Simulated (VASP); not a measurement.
# C30O (a cell with a defect) in VASP: a series of runs, part 2 of 2

VASP 6.6.1.

## (4) Single point, r2SCAN

File POSCAR:

```
C30O
1.0
   -3.5716218665      3.5716218665      3.5716218665
    3.5716218665     -3.5716218665      3.5716218665
    3.5716218665      3.5716218665     -3.5716218665
C O
30 1
Direct
    0.0035343383     -0.0002511647      0.0043307270
    0.0035048270      0.2540427959      0.7551830350
   -0.0010481897      0.5012635221      0.4956382460
   -0.0037605439      0.7456405632      0.2489433705
    0.2504468961     -0.0024192253      0.7510822786
    0.2507316599      0.2494936485      0.4956639099
    0.2470003045      0.7427447006      0.0083648258
    0.5098115533      0.0065263367      0.4979812248
    0.4951308954      0.2467845880      0.2489603657
    0.4922001591      0.4975165328      0.0083874672
    0.5009713853      0.7514759096      0.7924570182
    0.7538230609      0.0043624479      0.2543318943
    0.7492112976      0.2540616959      0.0043097320
    0.7470547718      0.5009802961      0.7511005039
    0.7559911826      0.7603395486      0.4980019340
    0.0011733760      0.0010560732      0.7521216739
    0.0003176479      0.2508595251      0.4991464793
   -0.0235177041      0.5005383279      0.2476551462
   -0.0029361969      0.7453865665     -0.0007597256
    0.2516850327     -0.0045987993      0.5023060784
    0.2500237842      0.2270219043      0.2476788014
    0.2470103970      0.4975368928     -0.0103625078
    0.2560388452      0.7485854231      0.7496816280
    0.5032799018      0.0036292977      0.2493608113
    0.4948603512      0.2475963071     -0.0007552077
    0.4980605668      0.5065698472      0.7496797208
    0.7490314959     -0.0004389471      0.0030974587
    0.7505126424      0.2517058665      0.7521006174
    0.7448644430      0.5022487407      0.5023354812
    0.7530733989      0.7537965814      0.2493629814
    0.5207483133      0.7713223220      0.4662391357
```

File INCAR.step1:

```
PREC = Accurate
ENCUT = 580
ISMEAR = -1
SIGMA = 0.01
LREAL = Auto
LASPH = T
NELM = 120
NBANDS = 84
NELECT = 128.0
GGA = PE
ALGO = Normal
EDIFF = 1E-5
LWAVE = T
LCHARG = F
GGA_COMPAT = F
```

File INCAR.step2:

```
PREC = Accurate
ENCUT = 580
EDIFF = 1E-6
ISMEAR = -1
SIGMA = 0.01
LREAL = Auto
LASPH = T
NELM = 120
ALGO = Normal
ISIF = 2
LWAVE = F
LCHARG = F
METAGGA = R2SCAN
LMIXTAU = T
NBANDS = 84
NELECT = 128.0
ISTART = 1
GGA_COMPAT = F
```

File KPOINTS:

```
Automatic mesh
0
Gamma
  1 1 1
  0.25 0.25 0.25
```

Command:

```bash
$ cat potpaw_PBE.64/C/POTCAR potpaw_PBE.64/O/POTCAR > POTCAR
$ cp INCAR.step1 INCAR
$ mpirun -np 1 vasp_std > vasp.out
$ cp INCAR.step2 INCAR
$ mpirun -np 1 vasp_std > vasp.out
```

Wall time 3.9 min (1 thread of Intel Xeon (Emerald Rapids), shared host); peak memory 0.37 GiB.

Results (log left out):

```
Free energy   : -270.6144 eV
Largest force : 0.143 eV/Å
```

Forces on the atoms (eV/Å):
```
C   -0.002  0.059 -0.001
C    0.032  0.032  0.029
C   -0.006 -0.038  0.000
C   -0.014  0.003 -0.068
C    0.009  0.016  0.010
C   -0.041 -0.008  0.001
C   -0.026  0.059 -0.067
C    0.052 -0.082  0.005
C    0.004 -0.016 -0.070
C    0.059 -0.027 -0.065
C    0.013  0.005 -0.091
C    0.011  0.014 -0.024
C    0.058 -0.001 -0.004
C    0.014  0.006  0.012
C   -0.079  0.047  0.007
C   -0.011 -0.021 -0.018
C   -0.034 -0.033 -0.013
C   -0.033  0.048  0.049
C   -0.007 -0.022 -0.019
C    0.017  0.013 -0.030
C    0.048 -0.036  0.049
C   -0.035 -0.037  0.083
C   -0.070  0.045  0.078
C    0.006  0.043  0.022
C   -0.023 -0.008 -0.020
C    0.044 -0.068  0.075
C   -0.025 -0.025 -0.045
C   -0.020 -0.007 -0.018
C    0.008  0.016 -0.031
C    0.043  0.008  0.024
O    0.008  0.016  0.142
```

Levels at points of the mesh, in eV from the Fermi level:
```tsv
k point	band 61	band 62	band 63	band 64	band 65	band 66	band 67	band 68
(0.25, 0.25, 0.25)	-4.49	-2.74	-1.07	-0.18	0.18	2.47	3.22	3.50
```

Caveat: the k points lie up to 1.24 Å⁻¹ apart, too coarse for converged energies, forces and pressures; the cell carries a net charge on a neutralising background, which shifts energy and pressure; the cell is charged against a uniform background, so pressure and absolute levels hang on convention; the PAW data sets were made with another functional, which shifts forces and pressure a little.

## (5) Single point, PBE, collinear spin

File INCAR:

```
SYSTEM = C30O
  PREC = Accurate
  ENCUT = 520
  EDIFF = 1E-6
  ISMEAR = 0
  SIGMA = 0.01
  LREAL = Auto
  LASPH = .True.
  NELM = 200
  ALGO = Normal
  ISIF = 2
  LWAVE = .False.
  LCHARG = .True.
  ISPIN = 2
  MAGMOM = -0.01 -0.01 -0.01 -0.01 0 -0.02 -0.01 -0.21 -0.02 -0.01 0 0 -0.01 0 0 0.01 0.02 0.25 0.01 0.03 0.17 0.25 0.03 0.03 0.02 0.02 0.01 0.01 0.02 0.03 -0.06
  LORBIT = 11
  NUPDOWN = 1.0
  GGA = PE
  LELF = .True.
  LVHAR = .True.
  NBANDS = 88
  NELECT = 127.0
  GGA_COMPAT = .False.
```

KPOINTS is that of step 4.

File POSCAR:

```
C30O
1.0
   -3.5716218700      3.5716218700      3.5716218700
    3.5716218700     -3.5716218700      3.5716218700
    3.5716218700      3.5716218700     -3.5716218700
C O
30 1
Direct
    0.0016448053      0.0023858095      0.0021131762
   -0.0015392241      0.2494360275      0.7466638555
   -0.0017483578      0.4968221984      0.4937499498
   -0.0029886410      0.7455905788      0.2482994406
    0.2491347731     -0.0012431596      0.7465605821
    0.2458194061      0.2540461282      0.4919284732
    0.2478265436      0.7455972628     -0.0025404368
    0.4977336527      0.0377088892      0.4981917507
    0.4914543232      0.2540587401      0.2462865889
    0.4932893111      0.4968173227     -0.0012766839
    0.5083688700      0.7462099113      0.7551575007
    0.7461064177     -0.0012340319      0.2496146144
    0.7462105241      0.2494411914     -0.0010616301
    0.7514623654      0.5011596321      0.7519248875
    0.7546628977      0.7462054607      0.5088274704
    0.0001807529     -0.0001113713      0.7500602527
   -0.0036806537      0.2473845295      0.4940043981
   -0.0231862049      0.4960292135      0.2442818537
   -0.0023807541      0.7475579712     -0.0019111050
    0.2522599788     -0.0024177864      0.4971077803
    0.2458629330      0.2340797683      0.2463373291
    0.2438085678      0.4960226340     -0.0227456677
    0.2503447747      0.7492399113      0.7430350176
    0.4966474382     -0.0024122063      0.2527204013
    0.4935355346      0.2473869213     -0.0032098043
    0.5001670400      0.4969454428      0.7515477536
    0.7495954819     -0.0001134026      0.0006535322
    0.7461553519      0.2492374521      0.7466145352
    0.7510737359      0.4969563215      0.5006231668
    0.7425377687      0.7492332627      0.2508336836
    0.5206379014      0.7199988898      0.5211360371
```

Potentials or basis: VASP PAW PBE potentials, release 64 (C, O).

Command:

```bash
$ cat potpaw_PBE.64/C/POTCAR potpaw_PBE.64/O/POTCAR > POTCAR
$ mpirun -np 1 vasp_std > vasp.out
```

OUTCAR:

```text
SYSTEM = C30O
   PREC = Accurate
   ENCUT = 520
   EDIFF = 1E-6
   ISMEAR = 0
   LREAL = Auto
   LASPH = .True.
   NELM = 200
   ISIF = 2
   ISPIN = 2
   LORBIT = 11
   NUPDOWN = 1.0
   GGA = PE
   NELECT = 127.0

 ion  position               nearest neighbor table
   1  0.002  0.002  0.002-  21 1.49  27 1.55  16 1.55  19 1.56
   2  0.998  0.249  0.747-  22 1.49  16 1.55  17 1.55  28 1.56
   3  0.998  0.497  0.494-  18 1.50  17 1.54  29 1.54  23 1.55
   4  0.997  0.746  0.248-  18 1.50  19 1.55  20 1.56  30 1.59
   5  0.249  0.999  0.747-  25 1.53  23 1.54  20 1.55  16 1.55
   6  0.246  0.254  0.492-  21 1.48  17 1.53  26 1.56  20 1.61
   7  0.248  0.746  0.997-  22 1.50  19 1.55  24 1.56  23 1.59
   8  0.498  0.038  0.498-  24 1.45  20 1.45  28 1.48
   9  0.491  0.254  0.246-  21 1.48  25 1.53  29 1.56  24 1.61
  10  0.493  0.497  0.999-  22 1.50  25 1.54  26 1.54  30 1.55
  11  0.508  0.746  0.755-  31 1.43  26 1.52  27 1.53  23 1.58
  12  0.746  0.999  0.250-  17 1.53  30 1.54  24 1.55  27 1.55
  13  0.746  0.249  0.999-  18 1.49  27 1.55  25 1.55  28 1.56
  14  0.751  0.501  0.752-  19 1.52  28 1.54  26 1.55  29 1.55
  15  0.755  0.746  0.509-  31 1.43  29 1.52  16 1.53  30 1.58
  16  0.000  1.000  0.750-  15 1.53   5 1.55   1 1.55   2 1.55
  17  0.996  0.247  0.494-  12 1.53   6 1.53   3 1.54   2 1.55
  18  0.977  0.496  0.244-  13 1.49   4 1.50   3 1.50
  19  0.998  0.748  0.998-  14 1.52   4 1.55   7 1.55   1 1.56
  20  0.252  0.998  0.497-   8 1.45   5 1.55   4 1.56   6 1.61
  21  0.246  0.234  0.246-   9 1.48   6 1.48   1 1.49
  22  0.244  0.496  0.977-   2 1.49   7 1.50  10 1.50
  23  0.250  0.749  0.743-   5 1.54   3 1.55  11 1.58   7 1.59
  24  0.497  0.998  0.253-   8 1.45  12 1.55   7 1.56   9 1.61
  25  0.494  0.247  0.997-   5 1.53   9 1.53  10 1.54  13 1.55
  26  0.500  0.497  0.752-  11 1.52  10 1.54  14 1.55   6 1.56
  27  0.750  1.000  0.001-  11 1.53  12 1.55   1 1.55  13 1.55
  28  0.746  0.249  0.747-   8 1.48  14 1.54   2 1.56  13 1.56
  29  0.751  0.497  0.501-  15 1.52   3 1.54  14 1.55   9 1.56
  30  0.743  0.749  0.251-  12 1.54  10 1.55  15 1.58   4 1.59
  31  0.521  0.720  0.521-  11 1.43  15 1.43
[... 319 lines left out ...]
 Fermi energy:        10.5702494356

 spin component 2

 k-point     1 :       0.2500    0.2500    0.2500
  band No.  band energies     occupation
      1     -13.8652      1.00000
      2     -10.7451      1.00000
      3     -10.7157      1.00000
      4     -10.3499      1.00000
      5      -8.9900      1.00000
      6      -7.0492      1.00000
[... 67 lines left out ...]
     74      15.6726      0.00000
     75      15.9180      0.00000
 [bands above 75 left out]

------------------------ aborting loop because EDIFF is reached ----------------------------------------

  FORCE on cell =-STRESS in cart. coord.  units (eV):
  Direction    XX          YY          ZZ          XY          YZ          ZX
  --------------------------------------------------------------------------------------
  -------------------------------------------------------------------------------------
  Total       16.2653167     29.5627794     16.2844207     -4.8905032     -4.8941116      9.7194810
  in kB      142.9936306    259.8959032    143.1615807    -42.9939870    -43.0257097     85.4470834
  external PRESSURE =     182.0170381 kB  Pullay stress =       0.0000000 kB

 VOLUME and BASIS-vectors are now :
 -----------------------------------------------------------------------------
  energy-cutoff  :      520.00
  volume of cell :      182.25
      direct lattice vectors                 reciprocal lattice vectors
    -3.571621870  3.571621870  3.571621870     0.000000000  0.139992423  0.139992423
     3.571621870 -3.571621870  3.571621870     0.139992423  0.000000000  0.139992423
     3.571621870  3.571621870 -3.571621870     0.139992423  0.139992423  0.000000000

 POSITION                                       TOTAL-FORCE (eV/Angst)
 -----------------------------------------------------------------------------------
      0.01019      0.00490      0.00685        -0.002757     -0.004441     -0.001955
     -0.00843      5.34203      1.79021        -0.003632     -0.009696     -0.013195
     -0.02743      3.55440      3.57635        -0.000320      0.006579      0.005069
     -0.01115      1.78481      5.33708         0.004254     -0.004553      0.003974
      5.34380     -0.01093      1.79056        -0.010862     -0.006609      0.003451
      1.78637      1.72760      0.02835         0.007668      0.015581     -0.005575
[... 23 lines left out ...]
      0.91980      0.87197      4.43216         0.001087      0.009730     -0.001788
      2.57334      1.14926      2.56978         0.003244     -0.100018      0.004653
 -----------------------------------------------------------------------------------
    total drift:                               -0.052387     -0.055605     -0.052687

  FREE ENERGIE OF THE ION-ELECTRON SYSTEM (eV)
  ---------------------------------------------------
  free  energy   TOTEN  =      -259.3892857672 eV

  energy  without entropy=     -259.3892857672  energy(sigma->0) =     -259.38928577

 total charge

# of ion       s       p       d       tot
------------------------------------------
    1        0.827   1.766   0.000   2.594
    2        0.825   1.760   0.000   2.585
    3        0.829   1.766   0.000   2.595
    4        0.824   1.741   0.000   2.566
    5        0.826   1.764   0.000   2.590
    6        0.833   1.743   0.000   2.577
[... 23 lines left out ...]
   30        0.826   1.727   0.000   2.553
   31        1.573   3.596   0.000   5.169
--------------------------------------------------
tot         26.469  56.277   0.000  82.746

 magnetization (x)

# of ion       s       p       d       tot
------------------------------------------
    1       -0.003  -0.008   0.000  -0.011
    2       -0.004  -0.013   0.000  -0.016
    3       -0.004  -0.006   0.000  -0.009
    4       -0.003  -0.010   0.000  -0.013
    5       -0.000   0.004   0.000   0.004
    6       -0.006  -0.021   0.000  -0.027
[... 23 lines left out ...]
   30        0.004   0.026   0.000   0.030
   31       -0.014  -0.044   0.000  -0.058
--------------------------------------------------
tot          0.057   0.582   0.000   0.639
```

stdout:

```text
POSCAR found type information on POSCAR C O
 POSCAR found :  2 types and      31 ions
 scaLAPACK will be used
 LDA part: xc-table for (Slater+PW92), standard interpolation
 POSCAR, INCAR and KPOINTS ok, starting setup
 FFT: planning ... GRIDC
 FFT: planning ... GRID_SOFT
 FFT: planning ... GRID
 WAVECAR not read
 entering main loop
 the old and the new charge density differ
 old charge density:   126.00000 new  127.00000
    0.226E+01
```

Run time: 4.1 min. Hardware: 1 thread of Intel Xeon 8481C, shared host; peak memory 0.39 GiB.

What came out:

| Item | Value |
| --- | --- |
| Free energy | -259.3893 eV |
| Largest force | 0.130 eV/Å |
| Net moment | 1.00 μB per cell |
| Site moments | C -0.01, -0.02, +0.00, -0.03, -0.27, -0.00, +0.01, +0.02, +0.31, +0.04, +0.21, +0.03 (each value once); O -0.06 μB |
| Valence electrons inside the program's atomic spheres | C 2.59, 2.58, 2.60, 2.57, 2.66, 2.53, 2.61, 2.55 (each value once); O 5.17 |

Forces on the atoms (eV/Å):
```
C   -0.003 -0.004 -0.002
C   -0.004 -0.010 -0.013
C    0.000  0.007  0.005
C    0.004 -0.005  0.004
C   -0.011 -0.007  0.003
C    0.008  0.016 -0.006
C    0.005  0.001  0.002
C   -0.024  0.024 -0.020
C   -0.014  0.020  0.010
C    0.007  0.003 -0.002
C    0.093  0.021 -0.088
C    0.003 -0.004 -0.012
C   -0.014 -0.010 -0.002
C   -0.001  0.005 -0.002
C   -0.085  0.018  0.093
C    0.009  0.008  0.007
C    0.000  0.002  0.006
C   -0.012  0.010  0.012
C    0.001 -0.005  0.005
C    0.016 -0.021 -0.014
C    0.010 -0.024  0.013
C    0.017  0.013 -0.014
C   -0.010  0.011  0.004
C   -0.011 -0.020  0.016
C    0.006  0.001 -0.001
C   -0.005  0.008 -0.014
C    0.012  0.008  0.007
C    0.010  0.016  0.007
C   -0.012  0.009 -0.009
C    0.001  0.010 -0.002
O    0.003 -0.100  0.005
```

Caveat: the k points lie up to 1.24 Å⁻¹ apart, too coarse for converged energies, forces and pressures; the cell carries a net charge on a neutralising background, which shifts energy and pressure; the cell is charged against a uniform background, so pressure and absolute levels hang on convention; the total moment is fixed, so each spin has its own Fermi level and the state may be an excited one.
